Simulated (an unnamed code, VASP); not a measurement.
Two plane-wave programs on Mg2ScS3

```
CELL_PARAMETERS angstrom
5.64967 0.00000 0.00000
-2.82483 4.89275 0.00000
0.00000 0.00000 4.33526
ATOMIC_POSITIONS crystal
Mg 0.33333 0.66667 0.00000
Mg 0.66667 0.33333 0.00000
Sc 0.00000 0.00000 0.00000
S 0.50000 0.00000 0.50000
S 0.50000 0.50000 0.50000
S 0.00000 0.50000 0.50000
```

Alike in both runs: task relaxation of cell and atoms; functional PBE; k mesh 12 × 12 × 10; occupations gaussian, width 0.1 eV; no spin polarisation.

|  | VASP | unnamed code |
| --- | --- | --- |
| version | VASP 6.6.1 | unnamed code |
| potentials or method | VASP PAW PBE potentials, release 64 (Mg, Sc_sv, S), cutoff 600 eV | scalar-relativistic, plane waves, PAW |
| valence electrons in the cell | 33 | 49 |

```tsv
	VASP	unnamed code	unnamed code less VASP
gap on the k mesh at the Fermi level, each at its own relaxed structure (eV)	none	none	-
relaxed volume (Å³/atom)	21.15	21.20	+0.053
relaxed length of the cell vector where the two differ most (Å)	6.621	6.627	+0.0060
```

A gap of «none» marks a metal or a gap that the smearing closes. VASP's potentials hold 33 valence electrons a cell and the unnamed code's 49, so a difference there can come from the potentials and not from the codes.

How long it took:

- unnamed code: 5.4 min of wall time on 1 thread of an Arm Neoverse V2, started by `dft run input.yaml --threads 1 --pin off --max-ram 2560MiB --backend cpu --events-out ev --progress --plain --runs-dir out`.

Each time is that of a single run on a shared host, so it is rough. The unnamed code's time covers its whole relaxation, of 12 steps. The unnamed code was a development build.
